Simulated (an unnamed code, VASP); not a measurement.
# Two plane-wave programs on Ta2Si

POSCAR

```
Ta2Si
1.0
   -3.1352151937      3.0490344036      2.5335149993
    3.0934842448     -3.0435399949      2.4757331291
    3.1303686861      3.0386934872     -2.5267923988
Ta Si
4 2
Direct
    0.6550624683      0.8006492982      0.5160073376
    0.8287755016      0.3508092333      0.1609851986
    0.3803075488      0.1684540182      0.5109796438
    0.1759711353      0.6916033230      0.8411975825
    0.2697333859      0.2604811963     -0.0109546062
    0.7722034753      0.7847609141     -0.0022377297
```

Contents of INCAR.step1:

```
SYSTEM = Ta2Si
  PREC = Accurate
  ENCUT = 520
  ISMEAR = 0
  SIGMA = 0.1
  LREAL = .False.
  LASPH = .True.
  NELM = 80
  NBANDS = 35
  GGA = PE
  ALGO = Normal
  EDIFF = 1E-4
  LWAVE = .True.
  LCHARG = .False.
```

INCAR.step2

```
SYSTEM = Ta2Si
  PREC = Accurate
  ENCUT = 520
  EDIFF = 1E-7
  ISMEAR = 0
  SIGMA = 0.1
  LREAL = .False.
  LASPH = .True.
  NELM = 80
  ALGO = Normal
  ISIF = 2
  LWAVE = .False.
  LCHARG = .False.
  METAGGA = R2SCAN
  LMIXTAU = .True.
  NBANDS = 35
  ISTART = 1
```

The input KPOINTS:

```
regular mesh
0
Gamma
  4 4 4
  0 0 0
```

Input for the unnamed code:

```yaml
crystal:
  lattice:
    - [-3.1352151937, 3.0490344036, 2.5335149993]
    - [3.0934842448, -3.0435399949, 2.4757331291]
    - [3.1303686861, 3.0386934872, -2.5267923988]
  atoms:
    - { symbol: Ta, position: [0.6550624683, 0.8006492982, 0.5160073376] }
    - { symbol: Ta, position: [0.8287755016, 0.3508092333, 0.1609851986] }
    - { symbol: Ta, position: [0.3803075488, 0.1684540182, 0.5109796438] }
    - { symbol: Ta, position: [0.1759711353, 0.691603323, 0.8411975825] }
    - { symbol: Si, position: [0.2697333859, 0.2604811963, -0.0109546062] }
    - { symbol: Si, position: [0.7722034753, 0.7847609141, -0.0022377297] }
basis:
  ecutwfc: 500
kpoints:
  mp_grid: { grid: [4, 4, 4] }
hamiltonian:
  xc: r2scan
scf:
  occupations: { method: gaussian, width: 0.1 }
output:
  forces: true
  stress: true
  eigenvalues: true
```

Change from the starting cell: kmesh displaced: [4, 4, 4] Gamma-centred.

Alike in both runs: task single point; functional r2SCAN; k mesh 4 × 4 × 4; occupations gaussian, width 0.1 eV; no spin polarisation.

|  | VASP | unnamed code |
| --- | --- | --- |
| version | VASP 6.6.1 | unnamed code |
| potentials or method | VASP PAW PBE potentials, release 64 (Ta_pv, Si) | scalar-relativistic, plane waves, PAW |
| plane-wave cutoff (eV) | 520 | 500 |
| valence electrons in the cell | 52 | 60 |

|  | VASP | unnamed code | unnamed code less VASP |
| --- | --- | --- | --- |
| gap on the k mesh at the Fermi level (eV) | none | none | - |
| pressure (GPa) | 8.3 | 7.8 | -0.49 |
| traceless stress, the component that is largest in VASP (GPa) | -4.35 | -4.38 | -0.027 |
| rms of the force components (eV/Å) | 1.554 | 1.558 | +0.0038 |

VASP's potentials were made for PBE, not for r2SCAN. Atom by atom the forces differ by 0.005 eV/Å (rms over components). A gap of «none» marks a metal or a gap that the smearing closes. VASP's potentials hold 52 valence electrons a cell and the unnamed code's 60, so a difference there can come from the potentials and not from the codes.

The k mesh is coarse, so the values compare programs but aren't converged. Spin-orbit coupling is off throughout.

Run times:

|  | unnamed code | VASP |
| --- | --- | --- |
| wall time | 22 s | not given |
| run on | 1 thread | 1 core |
| processor | AMD EPYC 7R43 (Zen 3) | AMD EPYC 9755 |
| launch command | `dft run input.yaml --threads 1 --pin off --max-ram 2560MiB --backend cpu --events-out ev --progress --plain --runs-dir out` | `mpirun -np 1 vasp_std > vasp.out` |

Each time is that of a single run on a shared host, so it is rough. A run may also have computed things that aren't shown. The unnamed code was a development build. These times show the scale of the cost.
